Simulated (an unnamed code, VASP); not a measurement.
CaC2: VASP beside the unnamed code

INCAR

```
ALGO     = Normal         # electronic algorithm
EDIFF    = 1E-6           # SCF threshold, eV
ENCUT    = 600            # plane-wave cutoff, eV
GGA_COMPAT= False        
ISIF     = 2              # what is computed and relaxed
ISMEAR   = 0              # smearing method
LASPH    = True           # aspherical terms in the spheres
LCHARG   = False          # write CHGCAR
LREAL    = False          # projectors in reciprocal space
LWAVE    = False          # write WAVECAR
NBANDS   = 16             # bands
NELM     = 120            # most SCF steps
PREC     = Accurate       # precision mode
SIGMA    = 0.05           # smearing width, eV
```

The input KPOINTS:

```
k-points
0
Gamma
  10 10 10
```

Contents of POSCAR:

```
CaC2
1.0
   -1.8319488986      1.8319488986      3.2172808927
    1.8319488986     -1.8319488986      3.2172808927
    1.8319488986      1.8319488986     -3.2172808927
Ca C
1 2
Direct
    0.0000000000      0.0000000000      0.0000000000
    0.5996770466      0.5996770466      0.0000000000
    0.4003229534      0.4003229534      0.0000000000
```

Input for the unnamed code:

```yaml
crystal:
  lattice:
    - [-1.8319488986, 1.8319488986, 3.2172808927]
    - [1.8319488986, -1.8319488986, 3.2172808927]
    - [1.8319488986, 1.8319488986, -3.2172808927]
  atoms:
    - { symbol: Ca, position: [0.0, 0.0, 0.0] }
    - { symbol: C, position: [0.5996770466, 0.5996770466, 0.0] }
    - { symbol: C, position: [0.4003229534, 0.4003229534, 0.0] }
basis:
  ecutwfc: 420
kpoints:
  mp_grid: { grid: [10, 10, 10] }
hamiltonian:
  xc: lda
scf:
  occupations: { method: gaussian, width: 0.05 }
output:
  forces: true
  stress: true
  eigenvalues: true
```

Change from the starting cell: strain -0.025 along x and y, +0.025 along z, atoms carried along.

Alike in both runs: task single point; functional LDA; k mesh 10 × 10 × 10; occupations gaussian, width 0.05 eV; no spin polarisation.

|  | VASP | unnamed code |
| --- | --- | --- |
| version | VASP 6.6.1 | unnamed code |
| potentials or method | VASP PAW LDA potentials, release 64 (Ca_sv, C) | scalar-relativistic, plane waves, PAW |
| plane-wave cutoff (eV) | 600 | 420 |
| valence electrons in the cell | 18 | 18 |

The unnamed code gave:

```
gap on the k mesh at the Fermi level (eV)                     : 0.48
least direct gap on the mesh (eV)                             : 1.74
pressure (GPa)                                                : -2.0
traceless stress, the component that is largest in VASP (GPa) : -12.32
rms of the force components (eV/Å)                            : 0.992
```

Task: Which values does VASP return?

Result: gap on the k mesh at the Fermi level (eV): 0.47; least direct gap on the mesh (eV): 1.73; pressure (GPa): -1.6; traceless stress, the component that is largest in VASP (GPa): -12.12; rms of the force components (eV/Å): 0.953.

LDA's correlation is that of Perdew and Zunger in VASP and of Perdew and Wang (1992) in the unnamed code. Atom by atom the forces differ by 0.039 eV/Å (rms over components).
